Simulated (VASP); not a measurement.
# TaN (P1) in VASP: relaxation of cell and atoms with PBE

Aim: the relaxation of cell and atoms of TaN with PBE.

Everything below comes from runs of VASP 6.6.1. Logs are shortened: lines on timing, memory, paths and dates and some standing lists are left out, and cuts for length are marked.

## (1) The cell of the first run

The typed cell holds 4 atoms: a = 3.089 Å, b = 3.060 Å, c = 5.410 Å, α = 90.97°, β = 105.62°, γ = 120.67°.

## (2) Relaxation of cell and atoms, PBE

Contents of INCAR:

```
SYSTEM = TaN
PREC     = Accurate       ! precision mode
ENCUT    = 600            ! plane-wave cutoff, eV
EDIFF    = 1E-7           ! SCF threshold, eV
ISMEAR   = 0              ! smearing method
SIGMA    = 0.2            ! smearing width, eV
LREAL    = .False.        ! projectors in reciprocal space
LASPH    = .True.         ! aspherical terms in the spheres
NELM     = 60             ! most SCF steps
ALGO     = Normal         ! electronic algorithm
ISIF     = 3              ! what is computed and relaxed
LWAVE    = .False.        ! write WAVECAR
LCHARG   = .False.        ! write CHGCAR
GGA      = PE             ! functional
IBRION   = 2              ! ionic algorithm
NSW      = 80             ! ionic steps
EDIFFG   = -0.025         ! ionic threshold
```

Contents of KPOINTS:

```
Automatic mesh
0
Gamma
  8 8 8
  0 0 0
```

Contents of POSCAR:

```
TaN
1.0
    1.5365784690      0.9169425725      2.5184364894
    1.5068375390     -0.9225620933     -2.4982322528
   -1.5463117647      4.5432378889     -2.4978074566
Ta N
2 2
Direct
    0.0002367520      0.5360183737      0.4795850522
    0.0555312962     -0.0731333389      0.0273806879
    0.5199706434      0.3431936823      0.7462716356
    0.4242613085      0.6939212829      0.2467626243
```

Potentials or basis: VASP PAW PBE potentials, release 64 (Ta_pv, N).

Command:

```console
$ cat potpaw_PBE.64/Ta_pv/POTCAR potpaw_PBE.64/N/POTCAR > POTCAR
$ mpirun -np 1 vasp_std > vasp.out
```

OUTCAR:

```text
SYSTEM = TaN
   PREC = Accurate
   ENCUT = 600
   EDIFF = 1E-7
   ISMEAR = 0
   LREAL = .False.
   LASPH = .True.
   NELM = 60
   ISIF = 3
   GGA = PE
   IBRION = 2
   NSW = 80
   EDIFFG = -0.025

 ion  position               nearest neighbor table
   1  0.000  0.536  0.480-   4 1.95   4 2.16   3 2.18   3 2.22   3 2.31   4 2.32   2 2.75   2 2.90
                             2 3.11   2 3.14   2 3.40   2 3.54
   2  0.056  0.927  0.027-   4 1.83   3 1.94   4 2.16   3 2.32   4 2.36   1 2.75   1 2.90   1 3.11
                             1 3.14   1 3.40   1 3.54
   3  0.520  0.343  0.746-   2 1.94   1 2.18   1 2.22   1 2.31   2 2.32
   4  0.424  0.694  0.247-   2 1.83   1 1.95   2 2.16   1 2.16   1 2.32   2 2.36

  LATTYP: Found a triclinic cell.
 ALAT       =     3.0434882599
 B/A-ratio  =     1.0150845486
 C/A-ratio  =     1.7684845181
 COS(alpha) =     0.0133187287
 COS(beta)  =     0.2735309967
 COS(gamma) =     0.5022233009

  Lattice vectors:

 A1 = (  -3.0434160080,   0.0056195208,  -0.0202042366)
 A2 = (  -1.5365784690,  -0.9169425725,  -2.5184364894)
 A3 = (  -1.4971042433,  -4.5376183681,   2.4776032200)

Analysis of symmetry for initial positions (statically):
=====================================================================
 Subroutine PRICEL returns:
 Original cell was already a primitive cell.

 Routine SETGRP: Setting up the symmetry group for a
 triclinic supercell.

 Subroutine GETGRP returns: Found  1 space group operations
 (whereof  1 operations were pure point group operations)
 out of a pool of  2 trial point group operations.

The static configuration has the point symmetry C_1 .

Analysis of symmetry for dynamics (positions and initial velocities):
=====================================================================
 Subroutine PRICEL returns:
 Original cell was already a primitive cell.

 Routine SETGRP: Setting up the symmetry group for a
 triclinic supercell.

 Subroutine GETGRP returns: Found  1 space group operations
 (whereof  1 operations were pure point group operations)
 out of a pool of  2 trial point group operations.

The dynamic configuration has the point symmetry C_1 .

 Subroutine INISYM returns: Found  1 space group operations
 (whereof  1 operations are pure point group operations),
 and found     1 'primitive' translations

----------------------------------------------------------------------------------------

                                     Primitive cell

  volume of cell :      41.6228

  direct lattice vectors                    reciprocal lattice vectors
     1.536578469  0.916942572  2.518436489     0.328052122  0.183237002  0.130201562
     1.506837539 -0.922562093 -2.498232253     0.329920238  0.001350482 -0.201786565
    -1.546311765  4.543237889 -2.497807457     0.000785111  0.183399618 -0.067253355

  length of vectors
     3.089397906  3.059876562  5.410280277     0.397676301  0.386738936  0.195343416

  position of ions in fractional coordinates (direct lattice)
     0.000236752  0.536018374  0.479585052
     0.055531296  0.926866661  0.027380688
     0.519970643  0.343193682  0.746271636
     0.424261309  0.693921283  0.246762624

  ion indices of the primitive-cell ions
   primitive index   ion index
                 1           1
                 2           2
                 3           3
                 4           4

----------------------------------------------------------------------------------------

 KPOINTS: Automatic mesh

Automatic generation of k-mesh.
 Grid dimensions read from file:
 generate k-points for:    8    8    8

 Generating k-lattice:

  Cartesian coordinates                     Fractional coordinates (reciprocal lattice)
     0.041006515  0.022904625  0.016275195     0.125000000  0.000000000  0.000000000
     0.041240030  0.000168810 -0.025223321     0.000000000  0.125000000  0.000000000
     0.000098139  0.022924952 -0.008406669    -0.000000000  0.000000000  0.125000000

  Length of vectors
     0.049709538  0.048342367  0.024417927

  Shift w.r.t. Gamma in fractional coordinates (k-lattice)
     0.000000000  0.000000000  0.000000000

 Subroutine IBZKPT returns following result:
 ===========================================

 Found    260 irreducible k-points:

 Following reciprocal coordinates:
            Coordinates               Weight
  0.000000  0.000000  0.000000      1.000000
  0.125000  0.000000  0.000000      2.000000
  0.250000  0.000000  0.000000      2.000000
  0.375000  0.000000  0.000000      2.000000
  0.500000  0.000000  0.000000      1.000000
  0.000000  0.125000  0.000000      2.000000
[... 16 lines left out ...]
  0.125000  0.375000 -0.000000      2.000000
  0.250000  0.375000 -0.000000      2.000000
 [... further k-points ...]
   k-points           NKPTS =    260   k-points in BZ     NKDIM =    260   number of bands    NBANDS=     20
   number of dos      NEDOS =    301   number of ions     NIONS =      4
   total plane-waves  NPLWV =  32256
   dimension x,y,z NGX =    28 NGY =   24 NGZ =   48
   dimension x,y,z NGXF=    56 NGYF=   48 NGZF=   96
   ions per type =               2   2
   NGX,Y,Z   is equivalent  to a cutoff of  15.07, 13.04, 14.75 a.u.
   NGXF,Y,Z  is equivalent  to a cutoff of  30.13, 26.08, 29.50 a.u.
 SYSTEM =  TaN
   PREC   = accura    normal or accurate (medium, high low for compatibility)
   ISTART =      0    job   : 0-new  1-cont  2-samecut
   ICHARG =      2    charge: 1-file 2-atom 10-const
   ISPIN  =      1    spin polarized calculation?
   LNONCOLLINEAR =      F non collinear calculations
   LSORBIT =      F    spin-orbit coupling
   LASPH  =      T    aspherical Exc in radial PAW
   ENCUT  =  600.0 eV  44.10 Ry    6.64 a.u.   6.17  6.11 10.81*2*pi/ulx,y,z
   NELM   =     60;   NELMIN=  2; NELMDL= -5     # of ELM steps
   EDIFF  = 0.1E-06   stopping-criterion for ELM
   LREAL  =      F    real-space projection
   EDIFFG = -.3E-01   stopping-criterion for IOM
   NSW    =     80    number of steps for IOM
   IBRION =      2    ionic relax: 0-MD 1-quasi-New 2-CG
   NFREE  =      1    steps in history (QN), initial steepest desc. (CG)
   ISIF   =      3    stress and relaxation
   ISYM   =      2    0-nonsym 1-usesym 2-fastsym
   POTIM  = 0.5000    time-step for ionic-motion
   TEBEG  =    0.0;   TEEND  =   0.0 temperature during run
   PSTRESS=    0.0 pullay stress
   NELECT =      32.0000    total number of electrons
   NUPDOWN=      -1.0000    fix difference up-down
   EMIN   =  10.00;   EMAX   =-10.00  energy-range for DOS
   EFERMI =   0.00;   METHOD = LEGACY
   ISMEAR =     0;   SIGMA  =   0.20  broadening in eV -4-tet -1-fermi 0-gaus
   EFERMI_NEDOS =   21; number of points for ismear=-14 and -15
   IALGO  =     38    algorithm
   IMIX   =      4    mixing-type and parameters
     AMIX     =   0.40;   BMIX     =  1.00
     AMIX_MAG =   1.60;   BMIX_MAG =  1.00
  volume/ion in A,a.u.               =      10.41        70.22
  Fermi-wavevector in a.u.,A,eV,Ry     =   1.499735  2.834087 30.602277  2.249204
  Thomas-Fermi vector in A             =   2.611326
   LORBIT       =      0    0 simple, 1 ext, 2 COOP (PROOUT), +10 PAW based schemes
   GGA     = PE    functional components
   LHFCALC =     F    Hartree Fock is set to
   AEXX    =    0.0000 exact exchange contribution
   IVDW    =     0    specifies the selected vdW correction
   LEPSILON=     F    determine dielectric tensor
   LRPA    =     F    only Hartree local field effects (RPA)
 conjugate gradient relaxation of ions
 non-spin polarized calculation
 Gauss-broadening in eV      SIGMA  =   0.20
  energy-cutoff  :      600.00
  volume of cell :       41.62
 maximum number of plane-waves:      1406
 NGX is ok and might be reduce to    28

--------------------------------------- Ionic step        1  -------------------------------------------

 number of electron      32.0000000 magnetization

 Free energy of the ion-electron system (eV)
  ---------------------------------------------------
  ext. energy  EPLUGINS =         0.00000000
  ---------------------------------------------------
  free energy    TOTEN  =       -41.71727768 eV

  energy without entropy =      -41.68542150  energy(sigma->0) =      -41.70134959

------------------------ aborting loop because EDIFF is reached ----------------------------------------

  FORCE on cell =-STRESS in cart. coord.  units (eV):
  Direction    XX          YY          ZZ          XY          YZ          ZX
  --------------------------------------------------------------------------------------
  -------------------------------------------------------------------------------------
  Total        8.2289407     15.5829789      9.9636694     -0.7482019      2.7244117      1.3211185
  in kB      316.7548592    599.8322841    383.5293995    -28.8003744    104.8701986     50.8535320
  external PRESSURE =     433.3721809 kB  Pullay stress =       0.0000000 kB
[... 95 lines left out ...]
  FREE ENERGIE OF THE ION-ELECTRON SYSTEM (eV)
  ---------------------------------------------------
  free  energy   TOTEN  =       -43.0044203738 eV

  energy  without entropy=      -42.9616125848  energy(sigma->0) =      -42.98301648

[... ionic steps 4 to 30 ...]

--------------------------------------- Ionic step       31  -------------------------------------------

 number of electron      32.0000001 magnetization

------------------------ aborting loop because EDIFF is reached ----------------------------------------
[... 71 lines left out ...]
--------------------------------------- Ionic step       33  -------------------------------------------

 number of electron      32.0000001 magnetization

 Free energy of the ion-electron system (eV)
  ---------------------------------------------------
  ext. energy  EPLUGINS =         0.00000000
  ---------------------------------------------------
  free energy    TOTEN  =       -43.65629195 eV

  energy without entropy =      -43.61997515  energy(sigma->0) =      -43.63813355

 E-fermi :   9.4013     XC(G=0): -13.3521

 val. band max:        9.3814745314   @ k =  -0.1250   0.3750   0.1250
 cond. band min:       9.4341291663   @ k =  -0.3750  -0.2500   0.3750
 fundamental gap:      0.0526546349
 Fermi energy:         9.4013287161

 k-point     1 :       0.0000    0.0000    0.0000
  band No.  band energies     occupation
      1     -27.2256      2.00000
      2     -26.4947      2.00000
      3     -26.4932      2.00000
      4     -26.4391      2.00000
      5     -26.4214      2.00000
      6     -26.4190      2.00000
[... 541 lines left out ...]
     19      11.5679      0.00000
     20      12.4063      0.00000

 [... further k-points ...]

------------------------ aborting loop because EDIFF is reached ----------------------------------------

  FORCE on cell =-STRESS in cart. coord.  units (eV):
  Direction    XX          YY          ZZ          XY          YZ          ZX
  --------------------------------------------------------------------------------------
  -------------------------------------------------------------------------------------
  Total        0.0438668      0.0050906      0.0454203      0.0022710     -0.0346278      0.0150586
  in kB        1.6275379      0.1888699      1.6851734      0.0842586     -1.2847538      0.5587016
  external PRESSURE =       1.1671937 kB  Pullay stress =       0.0000000 kB
[... 19 lines left out ...]
  FREE ENERGIE OF THE ION-ELECTRON SYSTEM (eV)
  ---------------------------------------------------
  free  energy   TOTEN  =       -43.6562919482 eV

  energy  without entropy=      -43.6199751485  energy(sigma->0) =      -43.63813355

 reached required accuracy - stopping structural energy minimisation
```

Run time: 45 min. Hardware: 1 thread of Intel Xeon 6975P-C (Granite Rapids), shared host; peak memory 0.37 GiB.

What came out:

- Free energy: -43.6563 eV
- Relaxed volume: 10.80 Å³/atom
- Relaxed cell: a = 3.112 Å, b = 3.115 Å, c = 5.446 Å, α = 90.08°, β = 106.57°, γ = 119.97°
- Space group after relaxing (to 0.1 Å): Fm-3m (No. 225)
- Energy gained by relaxing: 484.8 meV/atom
- Ionic steps: 33
- Pressure after relaxing: 0.1 GPa
- Largest force after relaxing: 0.025 eV/Å

Forces in eV/Å, atoms in the order of the input:
```
Ta   0.012 -0.009 -0.015
Ta  -0.003  0.000 -0.014
N    0.000  0.014  0.021
N   -0.010 -0.004  0.008
```

Step by step:
```csv
step,energy change (eV),largest force (eV/Å),pressure (GPa),volume (Å³)
1,0.0000,6.3741,43.34,41.62
2,1.6562,0.7321,-45.51,60.82
3,-1.2871,1.7412,-16.52,47.48
4,-1.3433,1.9298,-11.62,46.64
5,-1.3581,2.1127,-6.71,45.89
6,-1.6736,1.0198,2.49,43.99
7,-1.6866,0.8059,5.73,43.54
8,-1.7193,0.4728,-5.93,45.04
9,-1.7334,0.4154,-2.11,44.50
10,-1.7551,0.3431,0.40,44.04
11,-1.7564,0.3811,1.25,43.90
12,-1.7713,0.4137,-1.33,44.13
13,-1.7795,0.6312,-5.52,44.55
14,-1.7828,0.6555,-5.53,44.53
15,-1.7925,0.7235,-5.51,44.47
16,-1.8093,0.8262,-5.25,44.34
17,-1.8123,0.9126,-3.67,44.07
18,-1.8174,0.8747,-4.67,44.21
19,-1.8361,0.8362,-3.28,43.97
20,-1.8730,0.6978,1.31,43.24
21,-1.8388,0.5965,12.64,41.81
22,-1.8790,0.6576,4.02,42.86
23,-1.8995,0.5235,2.43,43.01
24,-1.9237,0.2602,-1.61,43.46
25,-1.9297,0.2278,-0.47,43.29
26,-1.9324,0.1965,0.96,43.09
27,-1.9350,0.1333,0.12,43.20
28,-1.9363,0.0862,-0.95,43.33
29,-1.9379,0.0683,-0.02,43.21
30,-1.9380,0.0675,0.34,43.16
31,-1.9386,0.0535,0.01,43.20
32,-1.9388,0.0457,-0.31,43.24
33,-1.9390,0.0248,0.12,43.18
```

Final structure:
```
CELL_PARAMETERS angstrom
1.55600 0.89886 2.54125
1.55910 -0.90011 -2.54230
-1.55798 4.54935 -2.55736
ATOMIC_POSITIONS crystal
Ta 0.99971 0.49910 0.50011
Ta 0.00048 0.00025 0.99988
N 0.49963 0.25030 0.74990
N 0.50018 0.75036 0.25011
```

Levels at points of the mesh, in eV from the Fermi level:
```csv
k point,band 14,band 15,band 16,band 17,band 18,band 19
"(0.00, 0.00, 0.00)",-3.79,-2.20,-2.04,-2.03,0.04,0.04
"(0.50, 0.00, 0.00)",-4.66,-4.60,1.69,1.93,2.01,2.04
"(0.00, 0.50, 0.00)",-6.25,-2.11,-2.09,2.53,2.54,2.58
"(0.50, 0.50, 0.00)",-6.27,-2.10,-2.09,2.53,2.54,2.59
"(0.00, 0.00, 0.50)",-6.17,-0.78,-0.77,-0.40,-0.39,-0.38
"(0.50, 0.00, 0.50)",-6.27,-2.10,-2.09,2.53,2.54,2.59
"(0.00, 0.50, 0.50)",-4.67,-4.60,1.68,1.93,2.01,2.04
"(0.50, 0.50, 0.50)",-4.66,-4.60,1.70,1.93,2.01,2.04
```

Caveat: the highest band is partly filled, so the run has too few bands; spin-orbit coupling is left out, which moves the levels of the heavy elements.
